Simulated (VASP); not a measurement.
Cr, 2 atoms in the cell. Symmetry: Im-3m, No. 229, cubic system. Conventional cell: a = 2.866 Å, b = 2.866 Å, c = 2.866 Å, α = 90.00°, β = 90.00°, γ = 90.00°. Within 3.3 Å of Cr (site symmetry m-3m) lie 14 Cr at 2.48 to 2.87 Å. 

* Program: VASP 6.6.1
* Task: single point
* Functional: PBE
* Potentials or basis: VASP PAW PBE potentials, release 64 (Cr_pv)
* Cutoff: 500 eV
* k mesh: 18 × 18 × 18
* Occupations: fermi-dirac, width 0.05 eV
* Spin: collinear spin, antiferromagnetic start
* Starting moments: [1.5, -1.5] μB
* Dipole correction: no
* Further INCAR settings: ALGO = Normal; EDIFF = 1e-06; NBANDS = 23

Potentials or basis: VASP PAW PBE potentials, release 64 (Cr_pv).

Launch:

```bash
$ cat potpaw_PBE.64/Cr_pv/POTCAR > POTCAR
$ mpirun -np 1 vasp_std > vasp.out
```

Hardware: 1 thread of Oxide Virtual Turin-like Processor (shared host).

Question: How long does it take, and how much memory?

Answer: Wall time 3.2 min on 1 thread of Oxide Virtual Turin-like Processor (shared host), peak memory 0.23 GiB. Counts: scf iterations 16, k points 220.
